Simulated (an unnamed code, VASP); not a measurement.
# Two plane-wave programs on Si7Ni13

```
Si Ni
1.0
     3.86846    0.00000    0.00000
    -1.93423    3.35019    0.00000
     0.00000    0.00000   29.75096
Si Ni
7 13
Direct
  0.66667 0.33333 0.25826
  0.33333 0.66667 0.33429
  0.66667 0.33333 0.41844
  0.33333 0.66667 0.50000
  0.66667 0.33333 0.58156
  0.33333 0.66667 0.66571
  0.66667 0.33333 0.74174
  0.33333 0.66667 0.25423
  0.00000 0.00000 0.28878
  0.66667 0.33333 0.33585
  0.00000 0.00000 0.37445
  0.33333 0.66667 0.41603
  0.00000 0.00000 0.45819
  0.66667 0.33333 0.50000
  0.00000 0.00000 0.54181
  0.33333 0.66667 0.58397
  0.00000 0.00000 0.62555
  0.66667 0.33333 0.66415
  0.00000 0.00000 0.71122
  0.33333 0.66667 0.74577
```

Alike in both runs: functional PBEsol; k mesh 9 × 9 × 1; occupations gaussian, width 0.1 eV; no spin polarisation.

The unnamed code relaxed the structure, and its values are those at the end. VASP's run is a single point on that final structure, the one shown.

|  | VASP | unnamed code |
| --- | --- | --- |
| version | VASP 6.6.1 | unnamed code |
| potentials or method | VASP PAW PBE potentials, release 64 (Si, Ni) | scalar-relativistic, plane waves, PAW |
| plane-wave cutoff (eV) | 520 | 420 |
| valence electrons in the cell | 158 | 262 |

VASP gave:

```
gap on the k mesh at the Fermi level (eV)  : none
rms of the force components (eV/Å)         : 0.007
work function, face that differs most (eV) : 4.44
```

Task: Estimate the unnamed code's values.

Result: gap on the k mesh at the Fermi level (eV): none; rms of the force components (eV/Å): 0.003; work function, face that differs most (eV): 4.44.

VASP's potentials were made for PBE, not for PBEsol. A gap of «none» marks a metal or a gap that the smearing closes. With one functional, cell and mesh, what is left measures potentials, basis and numerics. VASP's potentials hold 158 valence electrons a cell and the unnamed code's 262, so a difference there can come from the potentials and not from the codes. The unnamed code's warnings: xc potential rough in thin density.

How long it took:

|  | unnamed code | VASP |
| --- | --- | --- |
| wall time | 88 s | not given |
| run on | 4 threads | 1 core |
| processor | Intel Xeon 6975P-C (Granite Rapids) | AMD EPYC 9R45 (Zen 5) |
| launch command | `dft run input.yaml --threads 4 --pin off --max-ram 10240MiB --backend cpu --events-out ev --progress --plain --runs-dir out` | `mpirun -np 1 vasp_std > vasp.out` |

Each time is that of a single run on a host shared with other jobs, which can slow it. The unnamed code's time covers its whole relaxation, of 5 steps. The unnamed code was a development build. These times show the scale of the cost.
